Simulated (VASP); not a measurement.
# BN (Qingsongite) (F-43m) in VASP: single point with PBE

Aim: the single point of BN (Qingsongite) with PBE.

Program: VASP 6.6.1. These are calculated values, not measurements. Logs are shortened: lines on timing, memory, paths and dates and some standing lists are left out, and cuts for length are marked.

## (1) The cell of the first run

Symmetry: F-43m, No. 216, cubic system. Conventional cell: a = 3.610 Å, b = 3.610 Å, c = 3.610 Å, α = 90.00°, β = 90.00°, γ = 90.00°. Within 2.1 Å of B (site symmetry -43m) lie 4 N at 1.56 Å. N (site symmetry -43m) has 4 B at 1.56 Å within 2.1 Å.

## (2) Single point, PBE

File INCAR:

```
SYSTEM = BN
PREC = Accurate ; ENCUT = 600
EDIFF = 1E-6 ; ISMEAR = 0
SIGMA = 0.01 ; LREAL = .False.
LASPH = .True. ; NELM = 120
ALGO = Normal ; ISIF = 2
LWAVE = .False. ; LCHARG = .False.
GGA = PE ; NBANDS = 11
GGA_COMPAT = .False.
```

File KPOINTS:

```
Automatic mesh
0
Gamma
  12 12 12
  0 0 0
```

File POSCAR:

```
BN
1.0
    0.0000000000      1.8048245542      1.8048245542
    1.8048245542      0.0000000000      1.8048245542
    1.8048245542      1.8048245542      0.0000000000
B N
1 1
Direct
    0.0000000000      0.0000000000      0.0000000000
    0.2500000000      0.2500000000      0.2500000000
```

Potentials or basis: VASP PAW PBE potentials, release 64 (B, N).

On the command line:

```
cat potpaw_PBE.64/B/POTCAR potpaw_PBE.64/N/POTCAR > POTCAR
mpirun -np 1 vasp_std > vasp.out
```

OUTCAR:

```text
SYSTEM = BN
   PREC = Accurate
   ENCUT = 600
   EDIFF = 1E-6
   ISMEAR = 0
   LREAL = .False.
   LASPH = .True.
   NELM = 120
   ISIF = 2
   GGA = PE

 ion  position               nearest neighbor table
   1  0.000  0.000  0.000-   2 1.56   2 1.56   2 1.56   2 1.56
   2  0.250  0.250  0.250-   1 1.56   1 1.56   1 1.56   1 1.56

  LATTYP: Found a face centered cubic cell.
 ALAT       =     3.6096491084

  Lattice vectors:

 A1 = (   0.0000000000,   1.8048245542,   1.8048245542)
 A2 = (   1.8048245542,   0.0000000000,   1.8048245542)
 A3 = (   1.8048245542,   1.8048245542,   0.0000000000)

Analysis of symmetry for initial positions (statically):
=====================================================================
 Subroutine PRICEL returns:
 Original cell was already a primitive cell.

 Routine SETGRP: Setting up the symmetry group for a
 face centered cubic supercell.

 Subroutine GETGRP returns: Found 24 space group operations
 (whereof 24 operations were pure point group operations)
 out of a pool of 48 trial point group operations.

The static configuration has the point symmetry T_d .

Analysis of symmetry for dynamics (positions and initial velocities):
=====================================================================
 Subroutine PRICEL returns:
 Original cell was already a primitive cell.

 Routine SETGRP: Setting up the symmetry group for a
 face centered cubic supercell.

 Subroutine GETGRP returns: Found 24 space group operations
 (whereof 24 operations were pure point group operations)
 out of a pool of 48 trial point group operations.

The dynamic configuration has the point symmetry T_d .

 Subroutine INISYM returns: Found 24 space group operations
 (whereof 24 operations are pure point group operations),
 and found     1 'primitive' translations

----------------------------------------------------------------------------------------

                                     Primitive cell

  volume of cell :      11.7580

  direct lattice vectors                    reciprocal lattice vectors
     0.000000000  1.804824554  1.804824554    -0.277035238  0.277035238  0.277035238
     1.804824554  0.000000000  1.804824554     0.277035238 -0.277035238  0.277035238
     1.804824554  1.804824554  0.000000000     0.277035238  0.277035238 -0.277035238

  length of vectors
     2.552407362  2.552407362  2.552407362     0.479839108  0.479839108  0.479839108

  position of ions in fractional coordinates (direct lattice)
     0.000000000  0.000000000  0.000000000
     0.250000000  0.250000000  0.250000000

[... 85 lines left out ...]
   TEBEG  =    0.0;   TEEND  =   0.0 temperature during run
   PSTRESS=    0.0 pullay stress
   NELECT =       8.0000    total number of electrons
   NUPDOWN=      -1.0000    fix difference up-down
   EMIN   =  10.00;   EMAX   =-10.00  energy-range for DOS
   EFERMI =   0.00;   METHOD = LEGACY
   ISMEAR =     0;   SIGMA  =   0.01  broadening in eV -4-tet -1-fermi 0-gaus
   EFERMI_NEDOS =   21; number of points for ismear=-14 and -15
   IALGO  =     38    algorithm
   IMIX   =      4    mixing-type and parameters
     AMIX     =   0.40;   BMIX     =  1.00
     AMIX_MAG =   1.60;   BMIX_MAG =  1.00
  volume/ion in A,a.u.               =       5.88        39.67
  Fermi-wavevector in a.u.,A,eV,Ry     =   1.439881  2.720980 28.208365  2.073256
  Thomas-Fermi vector in A             =   2.558687
   LORBIT       =      0    0 simple, 1 ext, 2 COOP (PROOUT), +10 PAW based schemes
   GGA     = PE    functional components
   LHFCALC =     F    Hartree Fock is set to
   AEXX    =    0.0000 exact exchange contribution
   IVDW    =     0    specifies the selected vdW correction
   LEPSILON=     F    determine dielectric tensor
   LRPA    =     F    only Hartree local field effects (RPA)
 non-spin polarized calculation
 Gauss-broadening in eV      SIGMA  =   0.01
  energy-cutoff  :      600.00
  volume of cell :       11.76
 maximum number of plane-waves:       403
   NGX = 11   NGY = 11   NGZ = 11

 number of electron       7.9999999 magnetization

 Free energy of the ion-electron system (eV)
  ---------------------------------------------------
  ext. energy  EPLUGINS =         0.00000000
  ---------------------------------------------------
  free energy    TOTEN  =       -17.45201415 eV

  energy without entropy =      -17.45201415  energy(sigma->0) =      -17.45201415

 E-fermi :   7.5587     XC(G=0): -12.8442

 val. band max:        7.4576138676   @ k =   0.0000   0.0000   0.0000
 cond. band min:      11.9215189995   @ k =   0.5000   0.5000   0.0000
 fundamental gap:      4.4639051319
 Fermi energy:         7.5586795415

 k-point     1 :       0.0000    0.0000    0.0000
  band No.  band energies     occupation
      1     -12.8239      2.00000
      2       7.4576      2.00000
      3       7.4576      2.00000
      4       7.4576      2.00000
      5      16.2985      0.00000
      6      16.2985      0.00000
      7      16.2985      0.00000
      8      17.8799      0.00000
      9      32.2935      0.00000
     10      35.2786      0.00000
     11      35.2786      0.00000
[... 309 lines left out ...]
 k-point    24 :      -0.4167    0.1667    0.0000
  band No.  band energies     occupation
      1      -8.2213      2.00000
      2      -2.5784      2.00000
      3       3.3195      2.00000
      4       4.8788      2.00000
      5      16.7936      0.00000
      6      19.7195      0.00000
      7      19.7340      0.00000
      8      23.2055      0.00000
      9      28.5663      0.00000
     10      32.8629      0.00000
     11      34.2267      0.00000

 [... further k-points ...]

------------------------ aborting loop because EDIFF is reached ----------------------------------------

  FORCE on cell =-STRESS in cart. coord.  units (eV):
  Direction    XX          YY          ZZ          XY          YZ          ZX
  --------------------------------------------------------------------------------------
  -------------------------------------------------------------------------------------
  Total        0.3482224      0.3482224      0.3482224      0.0000000      0.0000000      0.0000000
  in kB       47.4495720     47.4495720     47.4495720      0.0000000      0.0000000      0.0000000
  external PRESSURE =      47.4495720 kB  Pullay stress =       0.0000000 kB

 VOLUME and BASIS-vectors are now :
 -----------------------------------------------------------------------------
  energy-cutoff  :      600.00
  volume of cell :       11.76
      direct lattice vectors                 reciprocal lattice vectors
     0.000000000  1.804824554  1.804824554    -0.277035238  0.277035238  0.277035238
     1.804824554  0.000000000  1.804824554     0.277035238 -0.277035238  0.277035238
     1.804824554  1.804824554  0.000000000     0.277035238  0.277035238 -0.277035238

 POSITION                                       TOTAL-FORCE (eV/Angst)
 -----------------------------------------------------------------------------------
      0.00000      0.00000      0.00000        -0.000000     -0.000000     -0.000000
      0.90241      0.90241      0.90241         0.000000      0.000000      0.000000
 -----------------------------------------------------------------------------------
    total drift:                                0.000000      0.000000      0.000000

  FREE ENERGIE OF THE ION-ELECTRON SYSTEM (eV)
  ---------------------------------------------------
  free  energy   TOTEN  =       -17.4520141510 eV

  energy  without entropy=      -17.4520141510  energy(sigma->0) =      -17.45201415
```

OSZICAR:

```text
N       E                     dE             d eps       ncg     rms          rms(c)
DAV:   1     0.144867776197E+02    0.14487E+02   -0.53658E+03  1600   0.805E+02
DAV:   2    -0.177963115895E+02   -0.32283E+02   -0.31387E+02  1921   0.190E+02
DAV:   3    -0.184238889036E+02   -0.62758E+00   -0.62642E+00  1895   0.217E+01
DAV:   4    -0.184247130158E+02   -0.82411E-03   -0.82409E-03  1716   0.876E-01
DAV:   5    -0.184247138123E+02   -0.79655E-06   -0.79654E-06  1839   0.269E-02    0.671E+00
DAV:   6    -0.175393605828E+02    0.88535E+00   -0.29349E+00  1747   0.105E+01    0.326E+00
DAV:   7    -0.174661521535E+02    0.73208E-01   -0.10516E-01  1797   0.270E+00    0.191E+00
DAV:   8    -0.174517336059E+02    0.14419E-01   -0.36113E-02  1760   0.139E+00    0.195E-01
DAV:   9    -0.174519213517E+02   -0.18775E-03   -0.93565E-04  1689   0.265E-01    0.840E-02
DAV:  10    -0.174520089751E+02   -0.87623E-04   -0.12347E-04  1736   0.101E-01    0.154E-02
DAV:  11    -0.174520140788E+02   -0.51037E-05   -0.86098E-06  1803   0.247E-02    0.104E-02
DAV:  12    -0.174520141510E+02   -0.72234E-07   -0.14305E-06  1005   0.889E-03
   1 F= -.17452014E+02 E0= -.17452014E+02  d E =-.427148E-49
```

stdout:

```text
POSCAR found type information on POSCAR B N
 POSCAR found :  2 types and       2 ions
 scaLAPACK will be used
 LDA part: xc-table for (Slater+PW92), standard interpolation
 POSCAR, INCAR and KPOINTS ok, starting setup
 FFT: planning ... GRIDC
 FFT: planning ... GRID_SOFT
 FFT: planning ... GRID
 WAVECAR not read
 entering main loop
```

Run time: 4 s. Hardware: 1 thread of Intel Xeon 6975P-C (Granite Rapids), shared host; peak memory 0.12 GiB.

Results:

```
Free energy            : -17.4520 eV
Pressure               : 4.7 GPa
Band gap on the k mesh : 4.46 eV, indirect (least direct gap 8.84 eV)
```

Levels at points of the mesh, in eV from the valence-band top:
```
           k point  band 2  band 3  band 4  band 5  band 6  band 7
(0.00, 0.00, 0.00)    0.00    0.00    0.00    8.84    8.84    8.84
(0.50, 0.00, 0.00)  -10.73   -1.95   -1.95   10.20   10.73   10.73
(0.50, 0.50, 0.00)   -8.94   -4.93   -4.93    4.46    9.26   17.99
```

A k mesh can miss the band edges.
